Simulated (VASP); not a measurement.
Wanted: the native input for a VASP 6.6.1 run.

* Task: single point
* Functional: r2SCAN
* Potentials or basis: VASP PAW PBE potentials, release 64 (Cr_pv)
* Cutoff: 520 eV
* k mesh: 9 × 9 × 2
* Occupations: gaussian, width 0.1 eV
* Spin: no spin polarisation
* Dipole correction: no
* Further INCAR settings: ALGO = Normal; EDIFF = 1e-06; NBANDS = 32

Cr:

```
CELL_PARAMETERS angstrom
2.58527 0.00000 0.00000
-1.29263 2.23891 0.00000
0.00000 0.00000 8.18259
ATOMIC_POSITIONS crystal
Cr 0.33333 0.66667 0.37742
Cr 0.66667 0.33333 0.87742
Cr 0.66667 0.33333 0.62258
Cr 0.33333 0.66667 0.12258
```

This isn't the form of Cr at room conditions, which is bcc.

These files were run (other wordings do the same):

POSCAR

```
Cr
1.0
    2.5852652528      0.0000000000      0.0000000000
   -1.2926326264      2.2389053844      0.0000000000
    0.0000000000      0.0000000000      8.1825857152
Cr
4
Direct
    0.3333333333      0.6666666667      0.3774188450
    0.6666666667      0.3333333333      0.8774188450
    0.6666666667      0.3333333333      0.6225811550
    0.3333333333      0.6666666667      0.1225811550
```

INCAR.step1

```
PREC = Accurate ; ENCUT = 520
ISMEAR = 0 ; SIGMA = 0.1
LREAL = False ; LASPH = True
NELM = 80 ; NBANDS = 32
GGA = PE ; ALGO = Normal
EDIFF = 1E-4 ; LWAVE = True
LCHARG = False
```

INCAR.step2

```
PREC = Accurate ; ENCUT = 520
EDIFF = 1E-6 ; ISMEAR = 0
SIGMA = 0.1 ; LREAL = False
LASPH = True ; NELM = 80
ALGO = Normal ; ISIF = 2
LWAVE = False ; LCHARG = True
METAGGA = R2SCAN ; LMIXTAU = True
LELF = True ; LVHAR = True
NBANDS = 32 ; ISTART = 1
```

KPOINTS

```
Automatic mesh
0
Gamma
  9 9 2
```

Potentials or basis: VASP PAW PBE potentials, release 64 (Cr_pv).

The run is started by

```console
$ cat potpaw_PBE.64/Cr_pv/POTCAR > POTCAR
$ cp INCAR.step1 INCAR
$ mpirun -np 1 vasp_std > vasp.out
$ cp INCAR.step2 INCAR
$ mpirun -np 1 vasp_std > vasp.out
```

Results of the run:

```yaml
Pressure: 1.2 GPa
Largest_force: 0.194 eV/Å
Band_gap_on_the_k_mesh: zero (bands 24 and 25 overlap by 0.86 eV)
```

Caveat: the k points lie up to 0.38 Å⁻¹ apart, too coarse for converged energies and pressures of a metal; the PAW data sets were made with another functional, which shifts forces and pressure a little; the run has no spin polarisation.

Wall time 82 s on 1 thread of Intel(R) Xeon(R) 6975P-C (Granite Rapids), with other jobs on the host, peak memory 0.18 GiB.
